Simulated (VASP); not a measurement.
# LaP: electric field gradients with LDA

LaP:

```
CELL_PARAMETERS angstrom
0.00000 3.01250 3.07275
3.01250 0.00000 3.07275
3.01250 3.01250 0.00000
ATOMIC_POSITIONS crystal
La 0.00000 0.00000 0.00000
P 0.50000 0.50000 0.50000
```

This cell differs from its parent crystal: zz strain of +2 %.

```yaml
Program: VASP 6.6.1
Task: electric field gradients
Functional: LDA
Potentials_or_basis: VASP PAW LDA potentials, release 64 (La, P)
Cutoff: 400 eV
k_mesh: 10 × 10 × 10
Occupations: fermi-dirac, width 0.03 eV
Spin: no spin polarisation
Dipole_correction: no
Further_INCAR_settings: ALGO = Normal; EDIFF = 1e-08; NBANDS = 15
```

| Quantity | Value |
| --- | --- |
| Pressure | -4.5 GPa |
| Band gap on the k mesh | zero (bands 8 and 9 overlap by 0.21 eV) |
| Largest electric field gradient by atom | La +30.2; P +7.1 V/Å² |

Stress tensor (GPa, compression positive):
```
-3.71  0.00  0.00
 0.00 -3.71  0.00
 0.00  0.00 -6.03
```

Levels at points of the mesh, in eV from the Fermi level:
```
           k point  band 5  band 6  band 7  band 8  band 9  band 10  band 11  band 12
(0.00, 0.00, 0.00)   -9.08    0.05    0.11    0.11    1.62     1.78     1.78     2.43
(0.50, 0.00, 0.00)   -7.65   -3.02   -1.62   -1.62    2.31     2.56     2.56     2.81
(0.50, 0.50, 0.00)   -8.70   -0.99   -0.11   -0.09   -0.09     2.70     2.74     2.78
(0.50, 0.00, 0.50)   -8.70   -0.85   -0.18   -0.11   -0.09     2.68     2.72     2.79
```

Electric field gradients, principal values (V/Å²):
```
atom    least   middle  greatest (by size)
1 La  -15.098  -15.098              30.196
 2 P   -3.546   -3.548               7.094
```

Run time: 37 s on 1 thread of Intel Xeon 8481C, on a shared host, peak memory 0.2 GiB.

Caveat: the cell differs from its parent crystal (zz strain of +2 %); the cell stands under tension; semilocal functionals underestimate gaps, and a narrow one can read as zero; without QUAD_EFG the Cq values of the log hold for a quadrupole moment of 1 mb, not for the nuclei; spin-orbit coupling is left out, which moves the levels of the heavy elements.
